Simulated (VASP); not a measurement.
A run of VASP 6.6.1:

Contents of INCAR:

```
ALGO = Normal
DIPOL = 0.5 0.5 0.300
EDIFF = 1E-6
ENCUT = 520
GGA = RP
GGA_COMPAT = F
IDIPOL = 3
ISIF = 2
ISMEAR = 0
ISPIN = 2
IVDW = 12
LASPH = T
LCHARG = F
LDIPOL = T
LORBIT = 11
LREAL = F
LWAVE = F
MAGMOM = 0 0 2
NBANDS = 17
NELM = 200
NELMDL = -8
PREC = Accurate
SIGMA = 0.05
```

Contents of KPOINTS:

```
k-points
0
Gamma
  9 9 1
```

Contents of POSCAR:

```
AlAsC
1.0
    4.0381638196      0.0000000000      0.0000000000
   -2.0190819098      3.4971524524      0.0000000000
    0.0000000000      0.0000000000     15.9586387100
Al As C
1 1 1
Direct
    0.3333333333      0.6666666667      0.2793871577
    0.6666666667      0.3333333333      0.2506479451
    0.5555555556      1.5555555556      0.3688683637
```

Potentials or basis: VASP PAW PBE potentials, release 64 (Al, As, C).

The run is started by

```console
$ cat potpaw_PBE.64/Al/POTCAR potpaw_PBE.64/As/POTCAR potpaw_PBE.64/C/POTCAR > POTCAR
$ mpirun -np 1 vasp_std > vasp.out
```

Hardware: 1 thread of Intel(R) Xeon(R) Platinum 8259CL CPU @ 2.50GHz (Skylake/Cascade Lake), with other jobs on the host.

Task: Estimate the wall time of this run.

Result: Run time: 8.3 min on 1 thread of Intel(R) Xeon(R) Platinum 8259CL CPU @ 2.50GHz (Skylake/Cascade Lake) (shared host), peak memory 0.55 GiB. Counts: scf iterations 29, k points 41.
